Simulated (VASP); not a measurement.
Input of a VASP 6.6.1 run:

Contents of INCAR:

```
SYSTEM = Tm2SiO
PREC     = Accurate       ! precision mode
ENCUT    = 600            ! plane-wave cutoff, eV
EDIFF    = 1E-6           ! SCF threshold, eV
ISMEAR   = 0              ! smearing method
SIGMA    = 0.15           ! smearing width, eV
LREAL    = .False.        ! projectors in reciprocal space
LASPH    = .True.         ! aspherical terms in the spheres
NELM     = 200            ! most SCF steps
ALGO     = Normal         ! electronic algorithm
ISIF     = 2              ! what is computed and relaxed
LWAVE    = .False.        ! write WAVECAR
LCHARG   = .False.        ! write CHGCAR
GGA      = PE             ! functional
NBANDS   = 22             ! bands
GGA_COMPAT= .False.      
LMAXMIX  = 6              ! l up to which the mixer works
```

Contents of KPOINTS:

```
Automatic mesh
0
Gamma
  4 4 3
  0 0 0
```

Contents of POSCAR:

```
Tm2SiO
1.0
    5.4532766258      0.0000000000      0.0000000000
    0.0000000000      5.4532766258      0.0000000000
    0.0000000000      0.0000000000      3.6357054319
Tm Si O
2 1 1
Direct
    0.0000000000      0.5000000000      0.0000000000
    0.5000000000      0.0000000000      0.0000000000
    0.0000000000      0.0000000000      0.0000000000
    0.0000000000      0.0000000000      0.5000000000
```

Potentials or basis: VASP PAW PBE potentials, release 64 (Tm_3, Si, O), 4f in core.

Launch:

```sh
$ cat potpaw_PBE.64/Tm_3/POTCAR potpaw_PBE.64/Si/POTCAR potpaw_PBE.64/O/POTCAR > POTCAR
$ mpirun -np 1 vasp_std > vasp.out
```

Task: Predict the band gap on the k mesh.

Result: Zero (bands 14 and 15 overlap by 0.88 eV).

Task: Estimate the pressure.

Result: 0.7 GPa.

Stress tensor (GPa, compression positive):
```
1.09 0.00 0.00
0.00 1.09 0.00
0.00 0.00 0.05
```

Caveat: the k points lie up to 0.58 Å⁻¹ apart, too coarse for converged energies and pressures of a metal; spin-orbit coupling is left out, which moves the levels of the heavy elements; the 4f electrons are frozen in the core, so they carry no moment and show no levels; the run has no spin polarisation. With open d or f shells a metallic result of PBE can be an artefact of self-interaction; +U or a hybrid may open a gap.

Cost: the PBE single point behind this (4 atoms in its input) took 37 s (wall time) on one MPI rank of AMD EPYC 7R43 (Zen 3). The host was shared with other jobs.
